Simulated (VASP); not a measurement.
# HfZrTe2Se2 in VASP: further runs

The runs below take HfZrTe2Se2 through single point, with PBE+D3(BJ).

All numbers are computed with VASP 6.6.1; they aren't measurements. Logs are shortened: lines on timing, memory, paths and dates and some standing lists are left out, and cuts for length are marked.

### 1 The cell of the first run

The cell holds a slab with vacuum, 6 atoms: a = 3.810 Å, b = 3.810 Å, c = 24.397 Å, α = 90.00°, β = 90.00°, γ = 120.00°.

### 2 Single point, PBE+D3(BJ) (layers slid over each other)

INCAR

```
ALGO = Normal ; DIPOL = 0.5 0.5 0.388
EDIFF = 1E-6 ; ENCUT = 400
GGA = PE ; GGA_COMPAT = False
IDIPOL = 3 ; ISIF = 2
ISMEAR = 0 ; IVDW = 12
LASPH = True ; LCHARG = False
LDIPOL = True ; LREAL = False
LWAVE = False ; NBANDS = 32
NELM = 120 ; NELMDL = -8
PREC = Accurate ; SIGMA = 0.05
```

KPOINTS

```
k-points
0
Gamma
  9 9 1
```

POSCAR

```
HfZrTe2Se2
1.0
    3.8100756195      0.0000000000      0.0000000000
   -1.9050378098      3.2996222768      0.0000000000
    0.0000000000      0.0000000000     24.3967318017
Zr Se Hf Te
1 2 1 2
Direct
    0.0000000000      0.0000000000      0.2497794815
    0.3333333333      0.6666666667      0.3151080276
    0.6666666667      0.3333333333      0.1844509353
    0.8333333333      2.0000000000      0.5272086862
    0.5000000000      1.3333333333      0.6032255435
    0.5000000000      1.3333333333      0.4511918288
```

Potentials or basis: VASP PAW PBE potentials, release 64 (Zr_sv, Se, Hf_pv, Te).

Command:

```sh
$ cat potpaw_PBE.64/Zr_sv/POTCAR potpaw_PBE.64/Se/POTCAR potpaw_PBE.64/Hf_pv/POTCAR potpaw_PBE.64/Te/POTCAR > POTCAR
$ mpirun -np 1 vasp_std > vasp.out
```

OUTCAR:

```text
EDIFF = 1E-6
   ENCUT = 400
   GGA = PE
   ISIF = 2
   ISMEAR = 0
   IVDW = 12
   LASPH = True
   LREAL = False
   NELM = 120
   NELMDL = -8
   PREC = Accurate
 IVDW          = 12

 ion  position               nearest neighbor table
   1  0.000  0.000  0.250-   2 2.72   2 2.72   2 2.72   3 2.72   3 2.72   3 2.72
   2  0.333  0.667  0.315-   1 2.72   1 2.72   1 2.72
   3  0.667  0.333  0.184-   1 2.72   1 2.72   1 2.72
   4  0.833  0.000  0.527-   5 2.88   5 2.88   5 2.88   6 2.88   6 2.88   6 2.88
   5  0.500  0.333  0.603-   4 2.88   4 2.88   4 2.88
   6  0.500  0.333  0.451-   4 2.88   4 2.88   4 2.88

  LATTYP: Found a hexagonal cell.
 ALAT       =     3.8100756195
 C/A-ratio  =     6.4032145916

  Lattice vectors:

 A1 = (   3.8100756195,   0.0000000000,   0.0000000000)
 A2 = (  -1.9050378098,   3.2996222768,   0.0000000000)
 A3 = (   0.0000000000,   0.0000000000,  24.3967318017)

Analysis of symmetry for initial positions (statically):
=====================================================================
 Subroutine PRICEL returns:
 Original cell was already a primitive cell.

 Routine SETGRP: Setting up the symmetry group for a
 hexagonal supercell.

 Subroutine GETGRP returns: Found  1 space group operations
 (whereof  1 operations were pure point group operations)
 out of a pool of 24 trial point group operations.

The static configuration has the point symmetry C_1 .

Analysis of symmetry for dynamics (positions and initial velocities):
=====================================================================
 Subroutine PRICEL returns:
 Original cell was already a primitive cell.

 Routine SETGRP: Setting up the symmetry group for a
 hexagonal supercell.

 Subroutine GETGRP returns: Found  1 space group operations
 (whereof  1 operations were pure point group operations)
 out of a pool of 24 trial point group operations.

The dynamic configuration has the point symmetry C_1 .

 Subroutine INISYM returns: Found  1 space group operations
 (whereof  1 operations are pure point group operations),
 and found     1 'primitive' translations

----------------------------------------------------------------------------------------

                                     Primitive cell

  volume of cell :     306.7111

  direct lattice vectors                    reciprocal lattice vectors
     3.810075620  0.000000000  0.000000000     0.262461982  0.151532496  0.000000000
    -1.905037810  3.299622277  0.000000000     0.000000000  0.303064992  0.000000000
     0.000000000  0.000000000 24.396731802     0.000000000  0.000000000  0.040989097

  length of vectors
     3.810075620  3.810075620 24.396731802     0.303064992  0.303064992  0.040989097

  position of ions in fractional coordinates (direct lattice)
     0.000000000  0.000000000  0.249779481
     0.333333333  0.666666667  0.315108028
     0.666666667  0.333333333  0.184450935
     0.833333333  0.000000000  0.527208686
     0.500000000  0.333333333  0.603225544
     0.500000000  0.333333333  0.451191829

  ion indices of the primitive-cell ions
   primitive index   ion index
                 1           1
                 2           2
                 3           3
                 4           4
                 5           5
                 6           6

----------------------------------------------------------------------------------------

 KPOINTS: k-points

Automatic generation of k-mesh.
 Grid dimensions read from file:
 generate k-points for:    9    9    1

 Generating k-lattice:

  Cartesian coordinates                     Fractional coordinates (reciprocal lattice)
     0.029162442  0.016836944  0.000000000     0.111111111  0.000000000  0.000000000
     0.000000000  0.033673888  0.000000000     0.000000000  0.111111111  0.000000000
     0.000000000  0.000000000  0.040989097     0.000000000  0.000000000  1.000000000

  Length of vectors
     0.033673888  0.033673888  0.040989097

  Shift w.r.t. Gamma in fractional coordinates (k-lattice)
     0.000000000  0.000000000  0.000000000

 Subroutine IBZKPT returns following result:
 ===========================================

 Found     41 irreducible k-points:

 Following reciprocal coordinates:
            Coordinates               Weight
  0.000000  0.000000  0.000000      1.000000
  0.111111  0.000000  0.000000      2.000000
  0.000000  0.111111  0.000000      2.000000
 -0.111111  0.111111  0.000000      2.000000
  0.222222  0.000000  0.000000      2.000000
  0.000000  0.222222  0.000000      2.000000
[... 16 lines left out ...]
  0.333333  0.111111  0.000000      2.000000
 -0.111111  0.444444  0.000000      2.000000
 [... further k-points ...]
   k-points           NKPTS =     41   k-points in BZ     NKDIM =     41   number of bands    NBANDS=     32
   number of dos      NEDOS =    301   number of ions     NIONS =      6
   total plane-waves  NPLWV = 125440
   dimension x,y,z NGX =    28 NGY =   28 NGZ =  160
   dimension x,y,z NGXF=    56 NGYF=   56 NGZF=  320
   ions per type =               1   2   1   2
   NGX,Y,Z   is equivalent  to a cutoff of  12.22, 12.22, 10.90 a.u.
   NGXF,Y,Z  is equivalent  to a cutoff of  24.43, 24.43, 21.81 a.u.
 SYSTEM =  unknown system
   PREC   = accura    normal or accurate (medium, high low for compatibility)
   ISTART =      0    job   : 0-new  1-cont  2-samecut
   ICHARG =      2    charge: 1-file 2-atom 10-const
   ISPIN  =      1    spin polarized calculation?
   LNONCOLLINEAR =      F non collinear calculations
   LSORBIT =      F    spin-orbit coupling
   LASPH  =      T    aspherical Exc in radial PAW
   ENCUT  =  400.0 eV  29.40 Ry    5.42 a.u.   6.21  6.21 39.78*2*pi/ulx,y,z
   NELM   =    120;   NELMIN=  2; NELMDL= -8     # of ELM steps
   EDIFF  = 0.1E-05   stopping-criterion for ELM
   LREAL  =      F    real-space projection
   EDIFFG = 0.1E-04   stopping-criterion for IOM
   NSW    =      0    number of steps for IOM
   IBRION =     -1    ionic relax: 0-MD 1-quasi-New 2-CG
   NFREE  =      0    steps in history (QN), initial steepest desc. (CG)
   ISIF   =      2    stress and relaxation
   ISYM   =      2    0-nonsym 1-usesym 2-fastsym
   POTIM  = 0.5000    time-step for ionic-motion
   TEBEG  =    0.0;   TEEND  =   0.0 temperature during run
   PSTRESS=    0.0 pullay stress
   NELECT =      46.0000    total number of electrons
   NUPDOWN=      -1.0000    fix difference up-down
   EMIN   =  10.00;   EMAX   =-10.00  energy-range for DOS
   EFERMI =   0.00;   METHOD = LEGACY
   ISMEAR =     0;   SIGMA  =   0.05  broadening in eV -4-tet -1-fermi 0-gaus
   EFERMI_NEDOS =   21; number of points for ismear=-14 and -15
   IALGO  =     38    algorithm
   IMIX   =      4    mixing-type and parameters
     AMIX     =   0.40;   BMIX     =  1.00
     AMIX_MAG =   1.60;   BMIX_MAG =  1.00
  volume/ion in A,a.u.               =      51.12       344.96
  Fermi-wavevector in a.u.,A,eV,Ry     =   0.869796  1.643677 10.293431  0.756546
  Thomas-Fermi vector in A             =   1.988670
   LORBIT       =      0    0 simple, 1 ext, 2 COOP (PROOUT), +10 PAW based schemes
   GGA     = PE    functional components
   LHFCALC =     F    Hartree Fock is set to
   AEXX    =    0.0000 exact exchange contribution
   IVDW    =    12    specifies the selected vdW correction
   LEPSILON=     F    determine dielectric tensor
   LRPA    =     F    only Hartree local field effects (RPA)
 non-spin polarized calculation
 Gauss-broadening in eV      SIGMA  =   0.05
  energy-cutoff  :      400.00
  volume of cell :      306.71
 maximum number of plane-waves:      5600
 NGX is ok and might be reduce to    28
   NGX = 13   NGY = 13   NGZ = 79

 dipolmoment           0.000000      0.000000      0.002223 electrons x Angstroem

 number of electron      45.9999999 magnetization

 dipolmoment           0.000000      0.000000     -0.009540 electrons x Angstroem

 Free energy of the ion-electron system (eV)
  ---------------------------------------------------
  ext. energy  EPLUGINS =         0.00000000
  ---------------------------------------------------
  free energy    TOTEN  =       -37.81539889 eV

  energy without entropy =      -37.81473849  energy(sigma->0) =      -37.81506869

 E-fermi :   0.2304     XC(G=0):  -5.6220

 val. band max:        0.1865427731   @ k =   0.0000   0.0000   0.0000
 cond. band min:       0.2921653102   @ k =   0.0000   0.4444   0.0000
 fundamental gap:      0.1056225371
 Fermi energy:         0.2304389856

 k-point     1 :       0.0000    0.0000    0.0000
  band No.  band energies     occupation
      1     -49.5473      2.00000
      2     -30.7566      2.00000
      3     -30.7527      2.00000
      4     -30.6877      2.00000
      5     -27.5730      2.00000
      6     -27.4753      2.00000
[... 24 lines left out ...]
     31       3.7415      0.00000
     32       4.3182      0.00000

 k-point     2 :       0.1111    0.0000    0.0000
  band No.  band energies     occupation
      1     -49.5460      2.00000
      2     -30.7683      2.00000
      3     -30.7561      2.00000
      4     -30.6851      2.00000
      5     -27.5684      2.00000
      6     -27.4947      2.00000
[... 24 lines left out ...]
     31       3.7938      0.00000
     32       3.8598      0.00000
[... 733 lines left out ...]
     31       4.1311      0.00000
     32       4.6952      0.00000

 k-point    24 :      -0.1111    0.4444    0.0000
  band No.  band energies     occupation
      1     -49.5372      2.00000
      2     -30.8440      2.00000
      3     -30.7824      2.00000
      4     -30.6669      2.00000
      5     -27.6182      2.00000
      6     -27.5371      2.00000
[... 24 lines left out ...]
     31       4.1825      0.00000
     32       4.6806      0.00000

 [... further k-points ...]

------------------------ aborting loop because EDIFF is reached ----------------------------------------

 vacuum level on the upper side and lower side of the slab       (xc-potential included)        -0.213        -0.092

 Edisp (eV)   -2.05818

 E8    (eV) :    -0.9876

  FORCE on cell =-STRESS in cart. coord.  units (eV):
  Direction    XX          YY          ZZ          XY          YZ          ZX
  --------------------------------------------------------------------------------------
  -------------------------------------------------------------------------------------
  Total      -0.51411    -0.50168    -0.70344    -0.04944    -0.07093     0.18526
  in kB      -2.68556    -2.62062    -3.67460    -0.25828    -0.37051     0.96777
  external pressure =       -2.99 kB  Pullay stress =        0.00 kB

 VOLUME and BASIS-vectors are now :
 -----------------------------------------------------------------------------
  energy-cutoff  :      400.00
  volume of cell :      306.71
      direct lattice vectors                 reciprocal lattice vectors
     3.810075620  0.000000000  0.000000000     0.262461982  0.151532496  0.000000000
    -1.905037810  3.299622277  0.000000000     0.000000000  0.303064992  0.000000000
     0.000000000  0.000000000 24.396731802     0.000000000  0.000000000  0.040989097

 POSITION                                       TOTAL-FORCE (eV/Angst)
 -----------------------------------------------------------------------------------
      0.00000      0.00000      6.09380        -0.007367     -0.002712      0.021459
     -0.00000      2.19975      7.68761        -0.029913      0.013386     -0.157984
      1.90504      1.09987      4.50000        -0.009332      0.006605      0.234660
      3.17506      0.00000     12.86217         0.012108     -0.003671     -0.087814
      1.27003      1.09987     14.71673        -0.009185      0.002629      0.176601
      1.27003      1.09987     11.00761         0.043690     -0.016237     -0.186923
 -----------------------------------------------------------------------------------
    total drift:                               -0.000034     -0.000034      0.000307

  FREE ENERGIE OF THE ION-ELECTRON SYSTEM (eV)
  ---------------------------------------------------
  free  energy   TOTEN  =       -39.8735773522 eV

  energy  without entropy=      -39.8729169487  energy(sigma->0) =      -39.87324715

 vacuum level on the upper side and lower side of the slab         5.332         5.464
```

Wall time 15 min (1 thread of AMD EPYC 7R13, shared host); peak memory 0.54 GiB.

Results:

| Quantity | Value |
| --- | --- |
| Free energy | -39.8736 eV |
| Largest force | 0.235 eV/Å |
| Band gap on the k mesh | 0.11 eV (least direct gap 0.53 eV) |
| Dispersion energy per atom | -0.343 eV |

Forces in eV/Å, atoms in the order of the input:
```
Zr  -0.007 -0.003  0.021
Se  -0.030  0.013 -0.158
Se  -0.009  0.007  0.235
Hf   0.012 -0.004 -0.088
Te  -0.009  0.003  0.177
Te   0.044 -0.016 -0.187
```

Levels at points of the mesh, in eV from the valence-band top:
```
           k point  band 20  band 21  band 22  band 23  band 24  band 25  band 26  band 27
(0.00, 0.00, 0.00)    -0.28    -0.28    -0.01     0.00     0.88     0.88     1.21     1.59
```

Caveat: the cell differs from its parent crystal (layers slid over each other); spin-orbit coupling is left out, which moves the levels of the heavy elements.

### 3 Single point, PBE+D3(BJ) (layers slid over each other)

INCAR

```
SYSTEM = HfZrTe2Se2
PREC = Accurate
ENCUT = 400
EDIFF = 1E-6
ISMEAR = 0
SIGMA = 0.05
LREAL = .False.
LASPH = .True.
NELM = 120
ALGO = Normal
ISIF = 2
LWAVE = .False.
LCHARG = .False.
LDIPOL = .True.
IDIPOL = 3
DIPOL = 0.5 0.5 0.388
GGA = PE
IVDW = 12
NBANDS = 32
GGA_COMPAT = .False.
NELMDL = -8
```

KPOINTS

```
regular mesh
0
Gamma
  9 9 1
  0 0 0
```

POSCAR: that of step 2 with these lines changed.

```diff
@@ -11,4 +11,4 @@
     0.6666666667      0.3333333333      0.1844509353
-    0.8333333333      2.0000000000      0.5272086862
-    0.5000000000      1.3333333333      0.6032255435
-    0.5000000000      1.3333333333      0.4511918288
+    1.1666666667      1.6666666667      0.5272086862
+    0.8333333333      1.0000000000      0.6032255435
+    0.8333333333      1.0000000000      0.4511918288
```

Potentials or basis: VASP PAW PBE potentials, release 64 (Zr_sv, Se, Hf_pv, Te).

Command:

```sh
$ cat potpaw_PBE.64/Zr_sv/POTCAR potpaw_PBE.64/Se/POTCAR potpaw_PBE.64/Hf_pv/POTCAR potpaw_PBE.64/Te/POTCAR > POTCAR
$ mpirun -np 1 vasp_std > vasp.out
```

Run time: 16 min. Hardware: 1 thread of AMD EPYC 7R13, shared host; peak memory 0.54 GiB.

It converged, with:

```
Free energy                : -39.8539 eV
Largest force              : 0.240 eV/Å
Band gap on the k mesh     : 0.07 eV (least direct gap 0.49 eV)
Dispersion energy per atom : -0.343 eV
```

Forces on the atoms (eV/Å):
```
Zr   0.012  0.000  0.005
Se  -0.020 -0.017 -0.199
Se  -0.013 -0.006  0.240
Hf   0.003  0.006 -0.063
Te  -0.004 -0.005  0.179
Te   0.021  0.022 -0.162
```

Levels at points of the mesh, in eV from the valence-band top:
```
           k point  band 19  band 20  band 21  band 22  band 23  band 24  band 25  band 26  band 27  band 28
(0.00, 0.00, 0.00)    -0.65    -0.30    -0.29     0.00     0.00     0.86     0.86     1.22     1.55     3.39
```

Caveat: the cell differs from its parent crystal (layers slid over each other); spin-orbit coupling is left out, which moves the levels of the heavy elements.
